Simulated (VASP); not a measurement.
Wanted: the native input for a VASP 6.6.1 run.

```
Task                   : single point
Functional             : LDA
Potentials or basis    : VASP PAW LDA potentials, release 64 (P)
Cutoff                 : 400 eV
k mesh                 : 10 × 8 × 1
Occupations            : gaussian, width 0.03 eV
Spin                   : no spin polarisation
Dipole correction      : yes
Further INCAR settings : ALGO = Normal; EDIFF = 1e-06; NBANDS = 18; NELMDL = -8
```

The structure of P lies in POSCAR:

```
P
1.0
    3.2706073530      0.0000000000      0.0000000000
    0.0000000000      4.3658425402      0.0000000000
    0.0000000000      0.0000000000     27.9999999997
P
4
Direct
    0.0000000000      0.0810079448      0.2497825410
    0.5000000000      0.4189920552      0.2497825410
    0.5000000000      0.5810079448      0.3252174590
    0.0000000000      0.9189920552      0.3252174590
```

One way to write it, as run:

INCAR

```
  PREC = Accurate
  ENCUT = 400
  EDIFF = 1E-6
  ISMEAR = 0
  SIGMA = 0.03
  LREAL = False
  LASPH = True
  NELM = 120
  ALGO = Normal
  ISIF = 2
  LWAVE = False
  LCHARG = False
  LDIPOL = True
  IDIPOL = 3
  DIPOL = 0.5 0.5 0.287
  NBANDS = 18
  GGA_COMPAT = False
  NELMDL = -8
```

KPOINTS

```
Automatic mesh
0
Gamma
  10 8 1
```

Potentials or basis: VASP PAW LDA potentials, release 64 (P).

Launch:

```sh
$ cat potpaw_LDA.64/P/POTCAR > POTCAR
$ mpirun -np 1 vasp_std > vasp.out
```

Results of the run:

```
Largest force          : 0.048 eV/Å
Band gap on the k mesh : 0.58 eV
```

Run time: 4.4 min on 1 thread of Intel Xeon 8481C, with other jobs on the host, peak memory 0.32 GiB.
